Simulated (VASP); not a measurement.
# BeTeS4 (P4mm) in VASP: relaxation of cell and atoms with PBE

Aim: the relaxation of cell and atoms of BeTeS4 with PBE.

Everything below comes from runs of VASP 6.6.1. Logs are shortened: lines on timing, memory, paths and dates and some standing lists are left out, and cuts for length are marked.

### Step 1. The cell of the first run

It takes space group P4mm (No. 99, tetragonal). The conventional cell has a = 5.479 Å, b = 5.479 Å, c = 5.329 Å, α = 90.00°, β = 90.00°, γ = 90.00°. Be (site symmetry 4mm) has 4 S at 2.42 Å and 2 Te at 2.53 to 2.80 Å within 3.2 Å. Te (site symmetry 4mm) has 2 Be at 2.53 to 2.80 Å and 4 S at 3.17 Å within 3.3 Å. Within 2.9 Å of S (site symmetry m) lie 2 S at 2.19 Å and 1 Be at 2.42 Å.

The cell was generated, and may not be a known phase.

### Step 2. Relaxation of cell and atoms, PBE

File INCAR:

```
PREC = Accurate
ENCUT = 600
EDIFF = 1E-7
ISMEAR = 0
SIGMA = 0.15
LREAL = False
LASPH = True
NELM = 120
ALGO = Normal
ISIF = 3
LWAVE = False
LCHARG = False
GGA = PE
IBRION = 2
NSW = 36
EDIFFG = -0.08
GGA_COMPAT = False
NELMIN = 4
```

File KPOINTS:

```
regular mesh
0
Gamma
  2 2 2
```

File POSCAR:

```
BeTeS4
1.0
    5.4786087000      0.0000000000      0.0000000000
    0.0000000000      5.4786087000      0.0000000000
    0.0000000000      0.0000000000      5.3288260600
Be Te S
1 1 4
Direct
    0.5000000000      0.5000000000      0.0078059300
    0.5000000000      0.5000000000      0.4818448900
    0.8004361300      0.8004361300      0.8847847400
    0.1995638700      0.1995638700      0.8847847400
    0.1995638700      0.8004361300      0.8847847400
    0.8004361300      0.1995638700      0.8847847400
```

Potentials or basis: VASP PAW PBE potentials, release 64 (Be, Te, S).

Launch:

```
$ cat potpaw_PBE.64/Be/POTCAR potpaw_PBE.64/Te/POTCAR potpaw_PBE.64/S/POTCAR > POTCAR
$ mpirun -np 1 vasp_std > vasp.out
```

OUTCAR:

```text
PREC = Accurate
   ENCUT = 600
   EDIFF = 1E-7
   ISMEAR = 0
   LREAL = False
   LASPH = True
   NELM = 120
   ISIF = 3
   GGA = PE
   IBRION = 2
   NSW = 36
   EDIFFG = -0.08
   NELMIN = 4

 ion  position               nearest neighbor table
   1  0.500  0.500  0.008-   3 2.42   4 2.42   5 2.42   6 2.42   2 2.53   2 2.80
   2  0.500  0.500  0.482-   1 2.53   1 2.80   3 3.17   4 3.17   5 3.17   6 3.17
   3  0.800  0.800  0.885-   5 2.19   6 2.19   1 2.42   2 3.17
   4  0.200  0.200  0.885-   5 2.19   6 2.19   1 2.42   2 3.17
   5  0.200  0.800  0.885-   3 2.19   4 2.19   1 2.42   2 3.17
   6  0.800  0.200  0.885-   3 2.19   4 2.19   1 2.42   2 3.17

  LATTYP: Found a simple tetragonal cell.
 ALAT       =     5.4786087000
 C/A-ratio  =     0.9726604603

  Lattice vectors:

 A1 = (   5.4786087000,   0.0000000000,   0.0000000000)
 A2 = (   0.0000000000,   5.4786087000,   0.0000000000)
 A3 = (   0.0000000000,   0.0000000000,   5.3288260600)

Analysis of symmetry for initial positions (statically):
=====================================================================
 Subroutine PRICEL returns:
 Original cell was already a primitive cell.

 Routine SETGRP: Setting up the symmetry group for a
 simple tetragonal supercell.

 Subroutine GETGRP returns: Found  8 space group operations
 (whereof  8 operations were pure point group operations)
 out of a pool of 16 trial point group operations.

The static configuration has the point symmetry C_4v.

Analysis of symmetry for dynamics (positions and initial velocities):
=====================================================================
 Subroutine PRICEL returns:
 Original cell was already a primitive cell.

 Routine SETGRP: Setting up the symmetry group for a
 simple tetragonal supercell.

 Subroutine GETGRP returns: Found  8 space group operations
 (whereof  8 operations were pure point group operations)
 out of a pool of 16 trial point group operations.

The dynamic configuration has the point symmetry C_4v.

 Subroutine INISYM returns: Found  8 space group operations
 (whereof  8 operations are pure point group operations),
 and found     1 'primitive' translations

----------------------------------------------------------------------------------------

                                     Primitive cell

  volume of cell :     159.9455

  direct lattice vectors                    reciprocal lattice vectors
     5.478608700  0.000000000  0.000000000     0.182528093  0.000000000  0.000000000
     0.000000000  5.478608700  0.000000000     0.000000000  0.182528093  0.000000000
     0.000000000  0.000000000  5.328826060     0.000000000  0.000000000  0.187658593

  length of vectors
     5.478608700  5.478608700  5.328826060     0.182528093  0.182528093  0.187658593

  position of ions in fractional coordinates (direct lattice)
     0.500000000  0.500000000  0.007805930
     0.500000000  0.500000000  0.481844890
     0.800436130  0.800436130  0.884784740
     0.199563870  0.199563870  0.884784740
     0.199563870  0.800436130  0.884784740
     0.800436130  0.199563870  0.884784740

  ion indices of the primitive-cell ions
   primitive index   ion index
                 1           1
                 2           2
                 3           3
                 4           4
                 5           5
                 6           6

----------------------------------------------------------------------------------------

 KPOINTS: regular mesh

Automatic generation of k-mesh.
 Grid dimensions read from file:
 generate k-points for:    2    2    2

 Generating k-lattice:

  Cartesian coordinates                     Fractional coordinates (reciprocal lattice)
     0.091264047  0.000000000  0.000000000     0.500000000  0.000000000  0.000000000
     0.000000000  0.091264047  0.000000000     0.000000000  0.500000000  0.000000000
     0.000000000  0.000000000  0.093829296     0.000000000  0.000000000  0.500000000

  Length of vectors
     0.091264047  0.091264047  0.093829296

  Shift w.r.t. Gamma in fractional coordinates (k-lattice)
     0.000000000  0.000000000  0.000000000

 Subroutine IBZKPT returns following result:
 ===========================================

 Found      6 irreducible k-points:

 Following reciprocal coordinates:
            Coordinates               Weight
  0.000000  0.000000  0.000000      1.000000
  0.500000  0.000000  0.000000      2.000000
  0.500000  0.500000  0.000000      1.000000
  0.000000  0.000000  0.500000      1.000000
  0.500000  0.000000  0.500000      2.000000
  0.500000  0.500000  0.500000      1.000000
   k-points           NKPTS =      6   k-points in BZ     NKDIM =      6   number of bands    NBANDS=     20
   number of dos      NEDOS =    301   number of ions     NIONS =      6
   total plane-waves  NPLWV = 110592
   dimension x,y,z NGX =    48 NGY =   48 NGZ =   48
   dimension x,y,z NGXF=    96 NGYF=   96 NGZF=   96
   ions per type =               1   1   4
   NGX,Y,Z   is equivalent  to a cutoff of  14.57, 14.57, 14.97 a.u.
   NGXF,Y,Z  is equivalent  to a cutoff of  29.13, 29.13, 29.95 a.u.
 SYSTEM =  unknown system
   PREC   = accura    normal or accurate (medium, high low for compatibility)
   ISTART =      0    job   : 0-new  1-cont  2-samecut
   ICHARG =      2    charge: 1-file 2-atom 10-const
   ISPIN  =      1    spin polarized calculation?
   LNONCOLLINEAR =      F non collinear calculations
   LSORBIT =      F    spin-orbit coupling
   LASPH  =      T    aspherical Exc in radial PAW
   ENCUT  =  600.0 eV  44.10 Ry    6.64 a.u.  10.94 10.94 10.64*2*pi/ulx,y,z
   NELM   =    120;   NELMIN=  4; NELMDL= -5     # of ELM steps
   EDIFF  = 0.1E-06   stopping-criterion for ELM
   LREAL  =      F    real-space projection
   EDIFFG = -.8E-01   stopping-criterion for IOM
   NSW    =     36    number of steps for IOM
   IBRION =      2    ionic relax: 0-MD 1-quasi-New 2-CG
   NFREE  =      1    steps in history (QN), initial steepest desc. (CG)
   ISIF   =      3    stress and relaxation
   ISYM   =      2    0-nonsym 1-usesym 2-fastsym
   POTIM  = 0.5000    time-step for ionic-motion
   TEBEG  =    0.0;   TEEND  =   0.0 temperature during run
   PSTRESS=    0.0 pullay stress
   NELECT =      32.0000    total number of electrons
   NUPDOWN=      -1.0000    fix difference up-down
   EMIN   =  10.00;   EMAX   =-10.00  energy-range for DOS
   EFERMI =   0.00;   METHOD = LEGACY
   ISMEAR =     0;   SIGMA  =   0.15  broadening in eV -4-tet -1-fermi 0-gaus
   EFERMI_NEDOS =   21; number of points for ismear=-14 and -15
   IALGO  =     38    algorithm
   IMIX   =      4    mixing-type and parameters
     AMIX     =   0.40;   BMIX     =  1.00
     AMIX_MAG =   1.60;   BMIX_MAG =  1.00
  volume/ion in A,a.u.               =      26.66       179.89
  Fermi-wavevector in a.u.,A,eV,Ry     =   0.957490  1.809393 12.473638  0.916787
  Thomas-Fermi vector in A             =   2.086512
   LORBIT       =      0    0 simple, 1 ext, 2 COOP (PROOUT), +10 PAW based schemes
   GGA     = PE    functional components
   LHFCALC =     F    Hartree Fock is set to
   AEXX    =    0.0000 exact exchange contribution
   IVDW    =     0    specifies the selected vdW correction
   LEPSILON=     F    determine dielectric tensor
   LRPA    =     F    only Hartree local field effects (RPA)
 conjugate gradient relaxation of ions
 non-spin polarized calculation
 Gauss-broadening in eV      SIGMA  =   0.15
  energy-cutoff  :      600.00
  volume of cell :      159.95
 maximum number of plane-waves:      5368
 NGX is ok and might be reduce to    48

--------------------------------------- Ionic step        1  -------------------------------------------

 number of electron      31.9999999 magnetization

 Free energy of the ion-electron system (eV)
  ---------------------------------------------------
  ext. energy  EPLUGINS =         0.00000000
  ---------------------------------------------------
  free energy    TOTEN  =       -20.72925382 eV

  energy without entropy =      -20.67442496  energy(sigma->0) =      -20.70183939

------------------------ aborting loop because EDIFF is reached ----------------------------------------

  FORCE on cell =-STRESS in cart. coord.  units (eV):
  Direction    XX          YY          ZZ          XY          YZ          ZX
  --------------------------------------------------------------------------------------
  -------------------------------------------------------------------------------------
  Total        0.2348996      0.2348996     -1.3005508      0.0000000      0.0000000      0.0000000
  in kB        2.3529938      2.3529938    -13.0276416      0.0000000      0.0000000      0.0000000
  external PRESSURE =      -2.7738847 kB  Pullay stress =       0.0000000 kB
[... 101 lines left out ...]
  FREE ENERGIE OF THE ION-ELECTRON SYSTEM (eV)
  ---------------------------------------------------
  free  energy   TOTEN  =       -20.9783207521 eV

  energy  without entropy=      -20.8899058980  energy(sigma->0) =      -20.93411333

 E-fermi :   4.4435     XC(G=0):  -8.9256

 val. band max:        4.3708641689   @ k =   0.5000   0.0000   0.5000
 cond. band min:       4.4474432998   @ k =   0.5000   0.5000   0.5000
 fundamental gap:      0.0765791308
 Fermi energy:         4.4434782874

 k-point     1 :       0.0000    0.0000    0.0000
  band No.  band energies     occupation
      1     -12.2597      2.00000
      2      -8.5810      2.00000
      3      -8.5810      2.00000
      4      -6.4016      2.00000
      5      -4.4285      2.00000
      6      -3.7404      2.00000
[... 12 lines left out ...]
     19       7.6402      0.00000
[... 99 lines left out ...]
      4      -9.1905      2.00000
      5      -6.1190      2.00000
      6       0.1262      2.00000
[... 12 lines left out ...]
     19       5.2913      0.00000
     20       5.2913      0.00000

[... ionic steps 4 to 20 ...]

--------------------------------------- Ionic step       21  -------------------------------------------

 number of electron      31.9999999 magnetization

------------------------ aborting loop because EDIFF is reached ----------------------------------------

  FORCE on cell =-STRESS in cart. coord.  units (eV):
  Direction    XX          YY          ZZ          XY          YZ          ZX
  --------------------------------------------------------------------------------------
  -------------------------------------------------------------------------------------
  Total       -0.1708205     -0.1708205      0.1198821      0.0000000     -0.0000000      0.0000000
  in kB       -1.7803719     -1.7803719      1.2494682      0.0000000     -0.0000000      0.0000000
  external PRESSURE =      -0.7704252 kB  Pullay stress =       0.0000000 kB
[... 65 lines left out ...]
  energy  without entropy=      -21.5003555675  energy(sigma->0) =      -21.52933422

--------------------------------------- Ionic step       23  -------------------------------------------

 number of electron      31.9999998 magnetization

 Free energy of the ion-electron system (eV)
  ---------------------------------------------------
  ext. energy  EPLUGINS =         0.00000000
  ---------------------------------------------------
  free energy    TOTEN  =       -21.56231838 eV

  energy without entropy =      -21.50346117  energy(sigma->0) =      -21.53288977

 E-fermi :   2.7653     XC(G=0):  -8.1705

 val. band max:        2.7478214294   @ k =   0.0000   0.0000   0.0000
 cond. band min:       3.0357309936   @ k =   0.5000   0.0000   0.5000
 fundamental gap:      0.2879095641
 Fermi energy:         2.7653321313

 k-point     1 :       0.0000    0.0000    0.0000
  band No.  band energies     occupation
      1     -12.1084      2.00000
      2      -9.4366      2.00000
      3      -9.4366      2.00000
      4      -8.0743      2.00000
      5      -6.8431      2.00000
      6      -3.9013      2.00000
[... 12 lines left out ...]
     19       5.9556      0.00000
[... 147 lines left out ...]
  FREE ENERGIE OF THE ION-ELECTRON SYSTEM (eV)
  ---------------------------------------------------
  free  energy   TOTEN  =       -21.5623183765 eV

  energy  without entropy=      -21.5034611697  energy(sigma->0) =      -21.53288977

 reached required accuracy - stopping structural energy minimisation
```

Wall time 8.1 min (1 thread of Intel Xeon 8481C, shared host); peak memory 0.36 GiB.

Results:

```
Free energy                           : -21.5623 eV
Relaxed volume                        : 25.65 Å³/atom
Relaxed cell                          : a = 5.359 Å, b = 5.359 Å, c = 5.359 Å, α = 90.00°, β = 90.00°, γ = 90.00°
Space group after relaxing (to 0.1 Å) : P4mm (No. 99)
Energy gained by relaxing             : 138.8 meV/atom
Ionic steps                           : 23
Pressure after relaxing               : 0.0 GPa
Largest force after relaxing          : 0.054 eV/Å
Band gap on the k mesh                : zero (bands 16 and 17 overlap by 2.01 eV)
```

Forces in eV/Å, atoms in the order of the input:
```
Be   0.000  0.000  0.054
Te   0.000  0.000  0.007
S   -0.031 -0.031 -0.015
S    0.031  0.031 -0.015
S    0.031 -0.031 -0.015
S   -0.031  0.031 -0.015
```

The path:
```
step  energy change (eV)  largest force (eV/Å)  pressure (GPa)  volume (Å³)
   1              0.0000                1.1446           -0.28       159.95
   2             -0.2145                0.4199           -1.23       158.87
   3             -0.2491                0.3058           -1.36       158.06
   4             -0.3375                0.3114            0.35       151.79
   5             -0.4041                0.8432            2.73       143.84
   6              0.3066                2.1710           12.77       128.49
   7             -0.3901                0.8276            2.96       143.22
   8             -0.4245                0.8222            3.32       142.41
   9             -0.4471                0.7513            5.17       139.98
  10             -0.4571                0.6205            4.35       140.93
  11             -0.5178                0.5489            3.88       142.41
  12             -0.6572                0.3976            2.50       146.90
  13             -0.7244                0.5804            0.03       156.14
  14             -0.7343                0.5349            0.57       153.78
  15             -0.7578                0.5346            0.14       154.58
  16             -0.7832                0.4926           -0.94       156.69
  17             -0.7997                0.3911           -0.59       155.38
  18             -0.8168                0.1774            0.67       151.47
  19             -0.8174                0.1477            0.44       152.11
  20             -0.8228                0.1232            0.26       152.63
  21             -0.8285                0.0916           -0.08       153.72
  22             -0.8291                0.1195           -0.19       154.13
  23             -0.8331                0.0542            0.04       153.88
```

Final structure:
```cif
data_structure
_symmetry_space_group_name_H-M 'P 1'
_symmetry_Int_Tables_number 1
_cell_length_a 5.3587
_cell_length_b 5.3587
_cell_length_c 5.3586
_cell_angle_alpha 90.000
_cell_angle_beta 90.000
_cell_angle_gamma 90.000
_cell_volume 153.88
loop_
_atom_site_label
_atom_site_type_symbol
_atom_site_fract_x
_atom_site_fract_y
_atom_site_fract_z
_atom_site_occupancy
Be1 Be 0.50000 0.50000 0.03467 1
Te1 Te 0.50000 0.50000 0.49449 1
S1 S 0.76238 0.76238 0.87491 1
S2 S 0.23762 0.23762 0.87491 1
S3 S 0.23762 0.76238 0.87491 1
S4 S 0.76238 0.23762 0.87491 1
```

Levels at points of the mesh, in eV from the Fermi level:
```tsv
k point	band 14	band 15	band 16	band 17	band 18	band 19
(0.00, 0.00, 0.00)	-0.02	-0.02	-0.02	2.17	2.17	3.19
(0.50, 0.00, 0.00)	-1.16	-1.07	-0.62	0.71	0.73	2.81
(0.50, 0.50, 0.00)	-2.19	-1.12	-1.12	-1.03	-0.07	-0.07
(0.00, 0.00, 0.50)	-0.14	0.98	0.98	2.14	2.14	3.06
(0.50, 0.00, 0.50)	-1.18	-0.83	-0.18	0.27	1.70	2.82
(0.50, 0.50, 0.50)	-1.70	-1.04	-1.04	-1.02	0.48	1.03
```

Caveat: the k points lie up to 0.59 Å⁻¹ apart in the final cell, too coarse for converged energies and pressures of a metal; spin-orbit coupling is left out, which moves the levels of the heavy elements; the relaxation stopped at a loose force limit of 0.08 eV/Å, so its end isn't a converged minimum.

The gap in the log of VASP goes by the Fermi energy; the results here count the filled bands.